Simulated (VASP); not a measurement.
# N (Fd-3m) in VASP: single point with PBE

Aim: the single point of N with PBE.

Everything below comes from runs of VASP 6.6.1. Logs are shortened: lines on timing, memory, paths and dates and some standing lists are left out, and cuts for length are marked.

**1. The cell of the first run**

It takes space group Fd-3m (No. 227, cubic). Conventional cell: a = 4.187 Å, b = 4.187 Å, c = 4.187 Å, α = 90.00°, β = 90.00°, γ = 90.00°. N (site symmetry -43m) has 4 N at 1.81 Å within 2.4 Å.

**2. Single point, PBE**

INCAR

```
SYSTEM = N
  PREC = Accurate
  ENCUT = 600
  EDIFF = 1E-6
  ISMEAR = -1
  SIGMA = 0.1
  LREAL = .False.
  LASPH = .True.
  NELM = 120
  ALGO = Normal
  ISIF = 2
  LWAVE = .False.
  LCHARG = .False.
  GGA = PE
  NBANDS = 30
  GGA_COMPAT = .False.
```

KPOINTS

```
regular mesh
0
Gamma
  2 2 2
  0 0 0
```

POSCAR

```
N
1.0
    4.1872734700      0.0000000000      0.0000000000
    0.0000000000      4.1872734700      0.0000000000
    0.0000000000      0.0000000000      4.1872734700
N
8
Direct
    0.5000000000      0.5000000000      0.0000000000
    0.0000000000      0.0000000000      0.0000000000
    0.5000000000      0.0000000000      0.5000000000
    0.0000000000      0.5000000000      0.5000000000
    0.7500000000      0.2500000000      0.2500000000
    0.2500000000      0.7500000000      0.2500000000
    0.7500000000      0.7500000000      0.7500000000
    0.2500000000      0.2500000000      0.7500000000
```

Potentials or basis: VASP PAW PBE potentials, release 64 (N).

On the command line:

```bash
> cat potpaw_PBE.64/N/POTCAR > POTCAR
> mpirun -np 1 vasp_std > vasp.out
```

OUTCAR:

```text
SYSTEM = N
   PREC = Accurate
   ENCUT = 600
   EDIFF = 1E-6
   ISMEAR = -1
   LREAL = .False.
   LASPH = .True.
   NELM = 120
   ISIF = 2
   GGA = PE

 ion  position               nearest neighbor table
   1  0.500  0.500  0.000-
   2  0.000  0.000  0.000-
   3  0.500  0.000  0.500-
   4  0.000  0.500  0.500-
   5  0.750  0.250  0.250-
   6  0.250  0.750  0.250-
   7  0.750  0.750  0.750-
   8  0.250  0.250  0.750-

  LATTYP: Found a simple cubic cell.
 ALAT       =     4.1872734700

  Lattice vectors:

 A1 = (   4.1872734700,   0.0000000000,   0.0000000000)
 A2 = (   0.0000000000,   4.1872734700,   0.0000000000)
 A3 = (   0.0000000000,   0.0000000000,   4.1872734700)

Analysis of symmetry for initial positions (statically):
=====================================================================
 Subroutine PRICEL returns following result:

  LATTYP: Found a face centered cubic cell.
 ALAT       =     4.1872734700

  Lattice vectors:

 A1 = (   2.0936367350,  -2.0936367350,   0.0000000000)
 A2 = (   2.0936367350,   0.0000000000,   2.0936367350)
 A3 = (   0.0000000000,  -2.0936367350,   2.0936367350)

   4 primitive cells build up your supercell.

 Routine SETGRP: Setting up the symmetry group for a
 simple cubic supercell.

 Subroutine GETGRP returns: Found 48 space group operations
 (whereof 24 operations were pure point group operations)
 out of a pool of 48 trial point group operations.

The static configuration has the point symmetry T_d .
 The point group associated with its full space group is O_h .

Analysis of symmetry for dynamics (positions and initial velocities):
=====================================================================
 Subroutine PRICEL returns following result:

  LATTYP: Found a face centered cubic cell.
 ALAT       =     4.1872734700

  Lattice vectors:

 A1 = (   2.0936367350,  -2.0936367350,   0.0000000000)
 A2 = (   2.0936367350,   0.0000000000,   2.0936367350)
 A3 = (   0.0000000000,  -2.0936367350,   2.0936367350)

   4 primitive cells build up your supercell.

 Routine SETGRP: Setting up the symmetry group for a
 simple cubic supercell.

 Subroutine GETGRP returns: Found 48 space group operations
 (whereof 24 operations were pure point group operations)
 out of a pool of 48 trial point group operations.

The dynamic configuration has the point symmetry T_d .
 The point group associated with its full space group is O_h .

 Subroutine INISYM returns: Found 48 space group operations
 (whereof 24 operations are pure point group operations),
 and found     4 'primitive' translations

----------------------------------------------------------------------------------------

                                     Primitive cell

  volume of cell :      18.3541

  direct lattice vectors                    reciprocal lattice vectors
     2.093636735 -2.093636735  0.000000000     0.238818889 -0.238818889 -0.238818889
     2.093636735  0.000000000  2.093636735     0.238818889  0.238818889  0.238818889
     0.000000000 -2.093636735  2.093636735    -0.238818889 -0.238818889  0.238818889

  length of vectors
     2.960849465  2.960849465  2.960849465     0.413646450  0.413646450  0.413646450

  position of ions in fractional coordinates (direct lattice)
     0.000000000  1.000000000  0.000000000
     0.250000000  0.250000000  0.250000000

  ion indices of the primitive-cell ions
   primitive index   ion index
                 1           1
                 2           5

----------------------------------------------------------------------------------------

 KPOINTS: regular mesh

Automatic generation of k-mesh.
 Grid dimensions read from file:
 generate k-points for:    2    2    2

 Generating k-lattice:

  Cartesian coordinates                     Fractional coordinates (reciprocal lattice)
     0.119409445  0.000000000  0.000000000     0.500000000  0.000000000  0.000000000
     0.000000000  0.119409445  0.000000000     0.000000000  0.500000000  0.000000000
     0.000000000  0.000000000  0.119409445     0.000000000  0.000000000  0.500000000

  Length of vectors
     0.119409445  0.119409445  0.119409445

  Shift w.r.t. Gamma in fractional coordinates (k-lattice)
     0.000000000  0.000000000  0.000000000

 Subroutine IBZKPT returns following result:
 ===========================================

 Found      4 irreducible k-points:

 Following reciprocal coordinates:
            Coordinates               Weight
  0.000000  0.000000  0.000000      1.000000
  0.500000  0.000000  0.000000      3.000000
  0.500000  0.500000  0.000000      3.000000
  0.500000  0.500000  0.500000      1.000000
   k-points           NKPTS =      4   k-points in BZ     NKDIM =      4   number of bands    NBANDS=     30
   number of dos      NEDOS =    301   number of ions     NIONS =      8
   total plane-waves  NPLWV =  46656
   dimension x,y,z NGX =    36 NGY =   36 NGZ =   36
   dimension x,y,z NGXF=    72 NGYF=   72 NGZF=   72
   ions per type =               8
   NGX,Y,Z   is equivalent  to a cutoff of  14.29, 14.29, 14.29 a.u.
   NGXF,Y,Z  is equivalent  to a cutoff of  28.59, 28.59, 28.59 a.u.
 SYSTEM =  N
   PREC   = accura    normal or accurate (medium, high low for compatibility)
   ISTART =      0    job   : 0-new  1-cont  2-samecut
   ICHARG =      2    charge: 1-file 2-atom 10-const
   ISPIN  =      1    spin polarized calculation?
   LNONCOLLINEAR =      F non collinear calculations
   LSORBIT =      F    spin-orbit coupling
   LASPH  =      T    aspherical Exc in radial PAW
   ENCUT  =  600.0 eV  44.10 Ry    6.64 a.u.   8.36  8.36  8.36*2*pi/ulx,y,z
   NELM   =    120;   NELMIN=  2; NELMDL= -5     # of ELM steps
   EDIFF  = 0.1E-05   stopping-criterion for ELM
   LREAL  =      F    real-space projection
   EDIFFG = 0.1E-04   stopping-criterion for IOM
   NSW    =      0    number of steps for IOM
   IBRION =     -1    ionic relax: 0-MD 1-quasi-New 2-CG
   NFREE  =      0    steps in history (QN), initial steepest desc. (CG)
   ISIF   =      2    stress and relaxation
   ISYM   =      2    0-nonsym 1-usesym 2-fastsym
   POTIM  = 0.5000    time-step for ionic-motion
   TEBEG  =    0.0;   TEEND  =   0.0 temperature during run
   PSTRESS=    0.0 pullay stress
   NELECT =      40.0000    total number of electrons
   NUPDOWN=      -1.0000    fix difference up-down
   EMIN   =  10.00;   EMAX   =-10.00  energy-range for DOS
   EFERMI =   0.00;   METHOD = LEGACY
   ISMEAR =    -1;   SIGMA  =   0.10  broadening in eV -4-tet -1-fermi 0-gaus
   EFERMI_NEDOS =   21; number of points for ismear=-14 and -15
   IALGO  =     38    algorithm
   IMIX   =      4    mixing-type and parameters
     AMIX     =   0.40;   BMIX     =  1.00
     AMIX_MAG =   1.60;   BMIX_MAG =  1.00
  volume/ion in A,a.u.               =       9.18        61.93
  Fermi-wavevector in a.u.,A,eV,Ry     =   1.337099  2.526750 24.324948  1.787833
  Thomas-Fermi vector in A             =   2.465674
   LORBIT       =      0    0 simple, 1 ext, 2 COOP (PROOUT), +10 PAW based schemes
   GGA     = PE    functional components
   LHFCALC =     F    Hartree Fock is set to
   AEXX    =    0.0000 exact exchange contribution
   IVDW    =     0    specifies the selected vdW correction
   LEPSILON=     F    determine dielectric tensor
   LRPA    =     F    only Hartree local field effects (RPA)
 non-spin polarized calculation
  energy-cutoff  :      600.00
  volume of cell :       73.42
 maximum number of plane-waves:      2469
 NGX is ok and might be reduce to    36

 number of electron      40.0000008 magnetization

 Free energy of the ion-electron system (eV)
  ---------------------------------------------------
  ext. energy  EPLUGINS =         0.00000000
  ---------------------------------------------------
  free energy    TOTEN  =       -42.27669733 eV

  energy without entropy =      -42.12300982  energy(sigma->0) =      -42.19985358

 E-fermi :   3.8718     XC(G=0): -10.9943

 val. band max:        3.8354407756   @ k =   0.5000   0.0000   0.0000
 cond. band min:       4.7877837449   @ k =   0.0000   0.0000   0.0000
 fundamental gap:      0.9523429693
 Fermi energy:         3.8718312138

 k-point     1 :       0.0000    0.0000    0.0000
  band No.  band energies     occupation
      1     -16.1887      2.00000
      2     -11.0222      2.00000
      3     -11.0222      2.00000
      4     -11.0222      2.00000
      5     -11.0222      2.00000
      6     -11.0222      2.00000
[... 22 lines left out ...]
     29       9.0755      0.00000
     30       9.0755      0.00000

 k-point     2 :       0.5000    0.0000    0.0000
  band No.  band energies     occupation
      1     -14.7953      2.00000
      2     -14.7953      2.00000
      3     -10.9343      2.00000
      4     -10.9343      2.00000
      5     -10.9343      2.00000
      6     -10.9343      2.00000
[... 22 lines left out ...]
     29       8.1897      0.00000
     30       8.1897      0.00000

 k-point     3 :       0.5000    0.5000    0.0000
  band No.  band energies     occupation
      1     -13.6374      2.00000
      2     -13.6374      2.00000
      3     -13.6374      2.00000
      4     -13.6374      2.00000
      5      -8.0087      2.00000
      6      -8.0087      2.00000
[... 22 lines left out ...]
     29       7.8240      0.00000
     30       7.8240      0.00000

 k-point     4 :       0.5000    0.5000    0.5000
  band No.  band energies     occupation
      1     -13.4140      2.00000
      2     -13.4140      2.00000
      3     -13.4140      2.00000
      4     -13.4140      2.00000
      5      -8.9489      2.00000
      6      -8.9489      2.00000
[... 22 lines left out ...]
     29       8.8942      0.00000
     30       8.8942      0.00000

------------------------ aborting loop because EDIFF is reached ----------------------------------------

  FORCE on cell =-STRESS in cart. coord.  units (eV):
  Direction    XX          YY          ZZ          XY          YZ          ZX
  --------------------------------------------------------------------------------------
  -------------------------------------------------------------------------------------
  Total       -2.4012834     -2.4012834     -2.4012834      0.0000000      0.0000000     -0.0000000
  in kB      -52.4034683    -52.4034683    -52.4034683      0.0000000      0.0000000     -0.0000000
  external PRESSURE =     -52.4034683 kB  Pullay stress =       0.0000000 kB

 VOLUME and BASIS-vectors are now :
 -----------------------------------------------------------------------------
  energy-cutoff  :      600.00
  volume of cell :       73.42
      direct lattice vectors                 reciprocal lattice vectors
     4.187273470  0.000000000  0.000000000     0.238818889  0.000000000  0.000000000
     0.000000000  4.187273470  0.000000000     0.000000000  0.238818889  0.000000000
     0.000000000  0.000000000  4.187273470     0.000000000  0.000000000  0.238818889

 POSITION                                       TOTAL-FORCE (eV/Angst)
 -----------------------------------------------------------------------------------
      2.09364      2.09364      0.00000         0.000000     -0.000000      0.000000
      0.00000      0.00000      0.00000         0.000000     -0.000000      0.000000
      2.09364      0.00000      2.09364         0.000000      0.000000      0.000000
      0.00000      2.09364      2.09364         0.000000     -0.000000      0.000000
      3.14046      1.04682      1.04682        -0.000000      0.000000     -0.000000
      1.04682      3.14046      1.04682        -0.000000      0.000000     -0.000000
      3.14046      3.14046      3.14046        -0.000000     -0.000000     -0.000000
      1.04682      1.04682      3.14046        -0.000000      0.000000     -0.000000
 -----------------------------------------------------------------------------------
    total drift:                                0.000000     -0.000000      0.000000

  FREE ENERGIE OF THE ION-ELECTRON SYSTEM (eV)
  ---------------------------------------------------
  free  energy   TOTEN  =       -42.2766973335 eV

  energy  without entropy=      -42.1230098185  energy(sigma->0) =      -42.19985358
```

Wall time 12 s (1 thread of Intel Xeon 8481C, shared host); peak memory 0.19 GiB.

What came out:

```yaml
Free_energy: -42.2767 eV
Pressure: -5.2 GPa
Band_gap_on_the_k_mesh: zero (bands 20 and 21 overlap by 0.21 eV)
```

Levels at points of the mesh, in eV from the Fermi level:
| k point | band 17 | band 18 | band 19 | band 20 | band 21 | band 22 | band 23 | band 24 |
| --- | --- | --- | --- | --- | --- | --- | --- | --- |
| (0.00, 0.00, 0.00) | -3.19 | -0.25 | -0.25 | -0.25 | -0.25 | -0.25 | -0.25 | 0.92 |
| (0.50, 0.00, 0.00) | -0.42 | -0.42 | -0.04 | -0.04 | 1.48 | 1.48 | 1.48 | 1.48 |
| (0.50, 0.50, 0.00) | -0.80 | -0.80 | -0.80 | -0.80 | 2.83 | 2.83 | 2.83 | 2.83 |
| (0.50, 0.50, 0.50) | -2.98 | -2.98 | -2.98 | -2.98 | 2.65 | 2.65 | 2.65 | 2.65 |

Caveat: the k points lie up to 0.75 Å⁻¹ apart.

The gap in the log of VASP goes by the Fermi energy; the results here count the filled bands.